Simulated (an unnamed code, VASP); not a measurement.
One calculation of Hf2Sc3N, two programs

```
Hf Sc N
1.0
     4.33459    0.00000    0.00000
     0.00000    4.33459    0.00000
     0.00000    0.00000    8.58205
Hf Sc N
2 3 1
Direct
  0.00000 0.00000 0.82365
  0.50000 0.50000 0.39032
  0.50000 0.00000 0.12298
  0.00000 0.50000 0.12298
  0.00000 0.00000 0.37596
  0.00000 0.00000 0.60492
```

Alike in both runs: functional PBE; k mesh 10 × 10 × 6; occupations gaussian, width 0.1 eV; no spin polarisation.

The unnamed code relaxed the structure, and its values are those at the end. VASP's run is a single point on that final structure, the one shown.

|  | VASP | unnamed code |
| --- | --- | --- |
| version | VASP 6.6.1 | unnamed code |
| potentials or method | VASP PAW PBE potentials, release 64 (Hf_pv, Sc_sv, N) | scalar-relativistic, plane waves, PAW |
| plane-wave cutoff (eV) | 520 | 420 |
| valence electrons in the cell | 58 | 90 |

VASP gave:

* gap on the k mesh at the Fermi level (eV): none
* pressure (GPa): 0.0
* rms of the force components (eV/Å): 0.026

**Question.** What did the unnamed code give for the same quantities?

**Answer.** gap on the k mesh at the Fermi level (eV): none; pressure (GPa): 0.0; rms of the force components (eV/Å): 0.002.

A gap of «none» marks a metal or a gap that the smearing closes. VASP's potentials hold 58 valence electrons a cell and the unnamed code's 90, so a difference there can come from the potentials and not from the codes.

Spin-orbit coupling is off throughout.

How long it took:

|  | unnamed code | VASP |
| --- | --- | --- |
| wall time | 14 min | not given |
| run on | 1 thread | 1 core |
| processor | Arm Neoverse N1 | virtual AMD Turin |
| launch command | `dft run input.yaml --threads 1 --pin off --max-ram 2560MiB --backend cpu --events-out ev --progress --plain --runs-dir out` | `mpirun -np 1 vasp_std > vasp.out` |

Each run was timed once on a shared host, so it is rough. The unnamed code's time covers its whole relaxation, of 6 steps. The unnamed code was a development build.
